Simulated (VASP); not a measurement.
# TiCo (Pm-3m) in VASP: notebook, part 2 of 2

VASP 6.6.1. Earlier steps stand in the parts before.

**3. Relaxation of cell and atoms, r2SCAN, collinear spin, ferrimagnetic start**

File POSCAR:

```
TiCo
1.0
    2.9898358497      0.0000000000      0.0000000000
    0.0000000000      2.9898358497      0.0000000000
    0.0000000000      0.0000000000      2.9898358497
Ti Co
1 1
Direct
    0.5000000000      0.5000000000      0.5000000000
    0.0000000000      0.0000000000      0.0000000000
```

File INCAR.step1:

```
SYSTEM = TiCo
  ALGO = Normal
  EDIFF = 1E-4
  ENCUT = 600
  GGA = PE
  ISMEAR = 0
  ISPIN = 2
  LASPH = .True.
  LCHARG = .False.
  LMAXMIX = 4
  LREAL = .False.
  LWAVE = .True.
  MAGMOM = -0.27 1.55
  NELM = 150
  PREC = Accurate
  SIGMA = 0.1
```

File INCAR.step2:

```
SYSTEM = TiCo
  ALGO = Normal
  EDIFF = 1E-6
  EDIFFG = -0.01
  ENCUT = 600
  IBRION = 2
  ISIF = 3
  ISMEAR = 0
  ISPIN = 2
  ISTART = 1
  LASPH = .True.
  LCHARG = .False.
  LMAXMIX = 4
  LMIXTAU = .True.
  LORBIT = 11
  LREAL = .False.
  LWAVE = .False.
  MAGMOM = -0.27 1.55
  METAGGA = R2SCAN
  NELM = 150
  NSW = 80
  PREC = Accurate
  SIGMA = 0.1
```

File KPOINTS:

```
k-points
0
Gamma
  14 14 14
  0 0 0
```

Potentials or basis: VASP PAW PBE potentials, release 64 (Ti_sv, Co).

Run with:

```sh
$ cat potpaw_PBE.64/Ti_sv/POTCAR potpaw_PBE.64/Co/POTCAR > POTCAR
$ cp INCAR.step1 INCAR
$ mpirun -np 1 vasp_std > vasp.out
$ cp INCAR.step2 INCAR
$ mpirun -np 1 vasp_std > vasp.out
```

OUTCAR:

```text
SYSTEM = TiCo
   EDIFF = 1E-6
   EDIFFG = -0.01
   ENCUT = 600
   IBRION = 2
   ISIF = 3
   ISMEAR = 0
   ISPIN = 2
   ISTART = 1
   LASPH = .True.
   LORBIT = 11
   LREAL = .False.
   METAGGA = R2SCAN
   NELM = 150
   NSW = 80
   PREC = Accurate

 ion  position               nearest neighbor table
   1  0.500  0.500  0.500-   2 2.59   2 2.59   2 2.59   2 2.59   2 2.59   2 2.59   2 2.59   2 2.59

   2  0.000  0.000  0.000-   1 2.59   1 2.59   1 2.59   1 2.59   1 2.59   1 2.59   1 2.59   1 2.59

  LATTYP: Found a simple cubic cell.
 ALAT       =     2.9898358497
[... 1085 lines left out ...]

 VOLUME and BASIS-vectors are now :
 -----------------------------------------------------------------------------
  energy-cutoff  :      600.00
  volume of cell :       26.73
      direct lattice vectors                 reciprocal lattice vectors
     2.989835850  0.000000000  0.000000000     0.334466523  0.000000000  0.000000000
     0.000000000  2.989835850  0.000000000     0.000000000  0.334466523  0.000000000
     0.000000000  0.000000000  2.989835850     0.000000000  0.000000000  0.334466523

 POSITION                                       TOTAL-FORCE (eV/Angst)
 -----------------------------------------------------------------------------------
      1.49492      1.49492      1.49492         0.000000      0.000000      0.000000
      0.00000      0.00000      0.00000         0.000000      0.000000      0.000000
 -----------------------------------------------------------------------------------
    total drift:                                0.000000      0.000000     -0.000000

  FREE ENERGIE OF THE ION-ELECTRON SYSTEM (eV)
  ---------------------------------------------------
  free  energy   TOTEN  =       -27.0290472964 eV

  energy  without entropy=      -27.0249370802  energy(sigma->0) =      -27.02699219

 reached required accuracy - stopping structural energy minimisation

 total charge

# of ion       s       p       d       tot
------------------------------------------
    1        2.243   6.196   1.801  10.240
    2        0.557   0.523   7.236   8.317
--------------------------------------------------
tot          2.800   6.719   9.037  18.557

 magnetization (x)

# of ion       s       p       d       tot
------------------------------------------
    1       -0.008  -0.039  -0.242  -0.289
    2        0.044  -0.031   1.374   1.386
--------------------------------------------------
tot          0.036  -0.070   1.131   1.097
```

OSZICAR.step1:

```text
N       E                     dE             d eps       ncg     rms          rms(c)
DAV:   1     0.169994408292E+03    0.16999E+03   -0.11359E+04  7232   0.191E+03
DAV:   2    -0.329583042670E+01   -0.17329E+03   -0.16995E+03  7501   0.416E+02
DAV:   3    -0.172990214420E+02   -0.14003E+02   -0.13869E+02 12594   0.113E+02
DAV:   4    -0.179036655501E+02   -0.60464E+00   -0.60245E+00  8554   0.188E+01
DAV:   5    -0.179305588050E+02   -0.26893E-01   -0.26892E-01 10409   0.375E+00    0.136E+01
DAV:   6    -0.167299296851E+02    0.12006E+01   -0.17351E+01  8279   0.621E+01    0.110E+01
DAV:   7    -0.171753563623E+02   -0.44543E+00   -0.19962E+01 10160   0.500E+01    0.161E+01
DAV:   8    -0.156565028113E+02    0.15189E+01   -0.83596E+00 10830   0.306E+01    0.175E+00
DAV:   9    -0.156701074021E+02   -0.13605E-01   -0.26302E-01 10674   0.555E+00    0.231E+00
DAV:  10    -0.156739393268E+02   -0.38319E-02   -0.48550E-02  8665   0.275E+00    0.152E+00
DAV:  11    -0.156775262384E+02   -0.35869E-02   -0.59908E-02 10381   0.296E+00    0.711E-01
DAV:  12    -0.156786226816E+02   -0.10964E-02   -0.11602E-02 10763   0.110E+00    0.415E-01
DAV:  13    -0.156778689512E+02    0.75373E-03   -0.23283E-03  9702   0.469E-01    0.184E-01
DAV:  14    -0.156777496757E+02    0.11928E-03   -0.37115E-04  7020   0.224E-01    0.892E-02
DAV:  15    -0.156777145936E+02    0.35082E-04   -0.20510E-04  4130   0.140E-01
   1 F= -.15677715E+02 E0= -.15672847E+02  d E =-.973428E-02  mag=     0.8817
```

Wall time 8 min (1 thread of Oxide Virtual Turin-like, shared host); peak memory 0.2 GiB.

What came out:

| Item | Value |
| --- | --- |
| Free energy | -27.0290 eV |
| Pressure after relaxing | 0.1 GPa |
| Net moment | 0.89 μB per cell |
| Site moments | Ti -0.29; Co +1.39 μB |
| Valence electrons inside the program's atomic spheres | Ti 10.24; Co 8.32 |

Final structure:
```yaml
crystal:
  lattice:
    - [2.98984, 0.00000, 0.00000]
    - [0.00000, 2.98984, 0.00000]
    - [0.00000, 0.00000, 2.98984]
  atoms:
    - { symbol: Ti, position: [0.50000, 0.50000, 0.50000] }
    - { symbol: Co, position: [0.00000, 0.00000, 0.00000] }
```

Levels at points of the mesh, in eV from the Fermi level:
Spin up:
```csv
k point,band 8,band 9,band 10,band 11,band 12,band 13,band 14,band 15
"(0.00, 0.00, 0.00)",-2.36,-2.36,-2.36,0.56,0.56,2.89,2.89,2.89
"(0.50, 0.00, 0.00)",-2.51,-2.51,-2.06,-1.24,-0.29,0.87,0.87,2.52
"(0.50, 0.50, 0.00)",-3.15,-2.39,-1.28,0.65,0.65,1.30,2.56,2.56
"(0.50, 0.50, 0.50)",-2.36,-2.36,-2.06,-2.06,-2.06,3.68,3.68,7.03
```
Spin down:
| k point | band 6 | band 7 | band 8 | band 9 | band 10 | band 11 | band 12 | band 13 | band 14 | band 15 |
| --- | --- | --- | --- | --- | --- | --- | --- | --- | --- | --- |
| (0.00, 0.00, 0.00) | -3.40 | -3.40 | -1.43 | -1.43 | -1.43 | 1.58 | 1.58 | 2.86 | 2.86 | 2.86 |
| (0.50, 0.00, 0.00) | -4.26 | -1.54 | -1.54 | -1.17 | -1.00 | -0.90 | 0.69 | 0.69 | 1.47 | 2.35 |
| (0.50, 0.50, 0.00) | -3.98 | -2.44 | -2.44 | 0.23 | 0.23 | 1.03 | 1.11 | 1.26 | 2.70 | 2.70 |
| (0.50, 0.50, 0.50) | -2.55 | -2.55 | -2.33 | -2.33 | -2.33 | 1.06 | 1.06 | 3.24 | 3.24 | 7.73 |

Caveat: the relaxation stopped at its first step, so nothing moved; the PAW data sets were made with another functional, which shifts forces and pressure a little.
